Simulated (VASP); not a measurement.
# Ir (Fm-3m) in VASP: single point with PBEsol

Aim: the single point of Ir with PBEsol.

Program: VASP 6.6.1. These are calculated values, not measurements. Logs are shortened: lines on timing, memory, paths and dates and some standing lists are left out, and cuts for length are marked.

## 1. The cell of the first run

The structure is cubic, space group Fm-3m (No. 225). Conventional cell: a = 3.831 Å, b = 3.831 Å, c = 3.831 Å, α = 90.00°, β = 90.00°, γ = 90.00°. Within 3.6 Å of Ir (site symmetry m-3m) lie 12 Ir at 2.71 Å.

## 2. Single point, PBEsol

Input file INCAR:

```
SYSTEM = Ir
PREC = Accurate ; ENCUT = 560
EDIFF = 1E-6 ; ISMEAR = 0
SIGMA = 0.1 ; LREAL = .FALSE.
LASPH = .TRUE. ; NELM = 120
ALGO = Normal ; ISIF = 2
LWAVE = .FALSE. ; LCHARG = .TRUE.
GGA = PS ; LELF = .TRUE.
LVHAR = .TRUE. ; NBANDS = 14
GGA_COMPAT = .FALSE.
```

Input file KPOINTS:

```
regular mesh
0
G
  10 10 10
  0 0 0
```

Input file POSCAR:

```
Ir
1.0
    0.0000000000      1.9154685285      1.9154685285
    1.9154685285      0.0000000000      1.9154685285
    1.9154685285      1.9154685285      0.0000000000
Ir
1
Direct
    0.0000000000      0.0000000000      0.0000000000
```

Potentials or basis: VASP PAW PBE potentials, release 64 (Ir_sv_GW).

Launch:

```
cat potpaw_PBE.64/Ir_sv_GW/POTCAR > POTCAR
mpirun -np 1 vasp_std > vasp.out
```

OUTCAR:

```text
SYSTEM = Ir
   PREC = Accurate
   ENCUT = 560
   EDIFF = 1E-6
   ISMEAR = 0
   LREAL = .FALSE.
   LASPH = .TRUE.
   NELM = 120
   ISIF = 2
   GGA = PS

 ion  position               nearest neighbor table
   1  0.000  0.000  0.000-

  LATTYP: Found a face centered cubic cell.
 ALAT       =     3.8309370570

  Lattice vectors:

 A1 = (   0.0000000000,   1.9154685285,   1.9154685285)
 A2 = (   1.9154685285,   0.0000000000,   1.9154685285)
 A3 = (   1.9154685285,   1.9154685285,   0.0000000000)

Analysis of symmetry for initial positions (statically):
=====================================================================
 Subroutine PRICEL returns:
 Original cell was already a primitive cell.

 Routine SETGRP: Setting up the symmetry group for a
 face centered cubic supercell.

 Subroutine GETGRP returns: Found 48 space group operations
 (whereof 48 operations were pure point group operations)
 out of a pool of 48 trial point group operations.

The static configuration has the point symmetry O_h .

Analysis of symmetry for dynamics (positions and initial velocities):
=====================================================================
 Subroutine PRICEL returns:
 Original cell was already a primitive cell.

 Routine SETGRP: Setting up the symmetry group for a
 face centered cubic supercell.

 Subroutine GETGRP returns: Found 48 space group operations
 (whereof 48 operations were pure point group operations)
 out of a pool of 48 trial point group operations.

The dynamic configuration has the point symmetry O_h .

 Subroutine INISYM returns: Found 48 space group operations
 (whereof 48 operations are pure point group operations),
 and found     1 'primitive' translations

----------------------------------------------------------------------------------------

                                     Primitive cell

  volume of cell :      14.0558

  direct lattice vectors                    reciprocal lattice vectors
     0.000000000  1.915468528  1.915468528    -0.261032741  0.261032741  0.261032741
     1.915468528  0.000000000  1.915468528     0.261032741 -0.261032741  0.261032741
     1.915468528  1.915468528  0.000000000     0.261032741  0.261032741 -0.261032741

  length of vectors
     2.708881571  2.708881571  2.708881571     0.452121970  0.452121970  0.452121970

  position of ions in fractional coordinates (direct lattice)
     0.000000000  0.000000000  0.000000000

  ion indices of the primitive-cell ions
[... 82 lines left out ...]
   POTIM  = 0.5000    time-step for ionic-motion
   TEBEG  =    0.0;   TEEND  =   0.0 temperature during run
   PSTRESS=    0.0 pullay stress
   NELECT =      17.0000    total number of electrons
   NUPDOWN=      -1.0000    fix difference up-down
   EMIN   =  10.00;   EMAX   =-10.00  energy-range for DOS
   EFERMI =   0.00;   METHOD = LEGACY
   ISMEAR =     0;   SIGMA  =   0.10  broadening in eV -4-tet -1-fermi 0-gaus
   EFERMI_NEDOS =   21; number of points for ismear=-14 and -15
   IALGO  =     38    algorithm
   IMIX   =      4    mixing-type and parameters
     AMIX     =   0.40;   BMIX     =  1.00
     AMIX_MAG =   1.60;   BMIX_MAG =  1.00
  volume/ion in A,a.u.               =      14.06        94.85
  Fermi-wavevector in a.u.,A,eV,Ry     =   1.744240  3.296135 41.393977  3.042371
  Thomas-Fermi vector in A             =   2.816158
   LORBIT       =      0    0 simple, 1 ext, 2 COOP (PROOUT), +10 PAW based schemes
   GGA     = PS    functional components
   LHFCALC =     F    Hartree Fock is set to
   AEXX    =    0.0000 exact exchange contribution
   IVDW    =     0    specifies the selected vdW correction
   LEPSILON=     F    determine dielectric tensor
   LRPA    =     F    only Hartree local field effects (RPA)
 non-spin polarized calculation
 Gauss-broadening in eV      SIGMA  =   0.10
  energy-cutoff  :      560.00
  volume of cell :       14.06
 maximum number of plane-waves:       444
 NGX is ok and might be reduce to    24
   NGX = 11   NGY = 11   NGZ = 11

 number of electron      17.0000000 magnetization

 Free energy of the ion-electron system (eV)
  ---------------------------------------------------
  ext. energy  EPLUGINS =         0.00000000
  ---------------------------------------------------
  free energy    TOTEN  =       -10.40557253 eV

  energy without entropy =      -10.39986356  energy(sigma->0) =      -10.40271804

 E-fermi :  12.9389     XC(G=0): -14.7474

 val. band max:       12.9181954112   @ k =  -0.3000   0.3000   0.1000
 cond. band min:      12.9562943975   @ k =  -0.4000   0.5000   0.1000
 fundamental gap:      0.0380989863
 Fermi energy:        12.9389343981

 k-point     1 :       0.0000    0.0000    0.0000
  band No.  band energies     occupation
      1     -80.1822      2.00000
      2     -36.5579      2.00000
      3     -36.5579      2.00000
      4     -36.5579      2.00000
      5       1.6191      2.00000
      6       8.9252      2.00000
      7       8.9252      2.00000
      8       8.9252      2.00000
      9      11.6715      2.00000
     10      11.6715      2.00000
     11      26.4248      0.00000
     12      31.9739      0.00000
     13      31.9739      0.00000
     14      31.9739      0.00000
[... 377 lines left out ...]
      1     -80.1113      2.00000
      2     -37.1760      2.00000
      3     -36.8145      2.00000
      4     -36.7895      2.00000
      5       5.4614      2.00000
      6       6.1992      2.00000
      7      10.1553      2.00000
      8      11.9914      2.00000
      9      13.6628      0.00000
     10      13.6744      0.00000
     11      25.5917      0.00000
     12      27.7781      0.00000
     13      28.8659      0.00000
     14      33.7605      0.00000

 [... further k-points ...]

------------------------ aborting loop because EDIFF is reached ----------------------------------------

  FORCE on cell =-STRESS in cart. coord.  units (eV):
  Direction    XX          YY          ZZ          XY          YZ          ZX
  --------------------------------------------------------------------------------------
  -------------------------------------------------------------------------------------
  Total       -0.1780196     -0.1780196     -0.1780196     -0.0000000      0.0000000      0.0000000
  in kB      -20.2919262    -20.2919262    -20.2919262     -0.0000000      0.0000000      0.0000000
  external PRESSURE =     -20.2919262 kB  Pullay stress =       0.0000000 kB

 VOLUME and BASIS-vectors are now :
 -----------------------------------------------------------------------------
  energy-cutoff  :      560.00
  volume of cell :       14.06
      direct lattice vectors                 reciprocal lattice vectors
     0.000000000  1.915468528  1.915468528    -0.261032741  0.261032741  0.261032741
     1.915468528  0.000000000  1.915468528     0.261032741 -0.261032741  0.261032741
     1.915468528  1.915468528  0.000000000     0.261032741  0.261032741 -0.261032741

 POSITION                                       TOTAL-FORCE (eV/Angst)
 -----------------------------------------------------------------------------------
      0.00000      0.00000      0.00000         0.000000      0.000000      0.000000
 -----------------------------------------------------------------------------------
    total drift:                               -0.000000      0.000000     -0.000000

  FREE ENERGIE OF THE ION-ELECTRON SYSTEM (eV)
  ---------------------------------------------------
  free  energy   TOTEN  =       -10.4055725250 eV

  energy  without entropy=      -10.3998635613  energy(sigma->0) =      -10.40271804
```

Run time: 11 s. Hardware: 1 thread of AMD EPYC 7R13 (Zen 3), shared host; peak memory 0.12 GiB.

What came out:

```yaml
Free_energy: -10.4056 eV
Pressure: -2.0 GPa
Band_gap_on_the_k_mesh: zero (an odd number of electrons rules out a gap without spin polarisation)
```

Caveat: the PAW data sets were made with another functional, which shifts forces and pressure a little; spin-orbit coupling is left out, which moves the levels of the heavy elements.

The gap in the log of VASP goes by the Fermi energy; the results here count the filled bands.